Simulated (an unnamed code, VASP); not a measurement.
## BeB: VASP beside the unnamed code

```xyz
2
Lattice="1.9614 0.0000 0.0000 -0.9807 1.6986 0.0000 0.0000 0.0000 5.0695" Properties=species:S:1:pos:R:3 pbc="T T T"
Be    0.0000    0.0000    2.5347
B     0.0000    0.0000    0.0000
```

Alike in both runs: functional PBE; k mesh 33 × 33 × 10; occupations gaussian, width 0.1 eV; no spin polarisation.

The unnamed code relaxed the structure, and its values are those at the end. VASP's run is a single point on that final structure, the one shown.

```csv
,VASP,unnamed code
version,VASP 6.6.1,unnamed code
potentials or method,"VASP PAW PBE potentials, release 64 (Be, B)","scalar-relativistic, plane waves, PAW"
plane-wave cutoff (eV),520,420
valence electrons in the cell,5,5
```

|  | VASP | unnamed code | unnamed code less VASP |
| --- | --- | --- | --- |
| gap on the k mesh at the Fermi level (eV) | none | none | - |
| pressure (GPa) | 0.0 | 0.0 | -0.05 |

A gap of «none» marks a metal or a gap that the smearing closes.

Cost of the runs:

- unnamed code: 27 s of wall time on 1 thread of an Intel Xeon Platinum 8559C (Emerald Rapids), started by `dft run input.yaml --threads 1 --pin off --max-ram 2048MiB --backend cpu --events-out ev --progress --plain --runs-dir out`.

Each time is that of a single run on a shared host, so it is rough. The unnamed code's time covers its whole relaxation, of 7 steps. The unnamed code was a development build. These times show the scale of the cost.
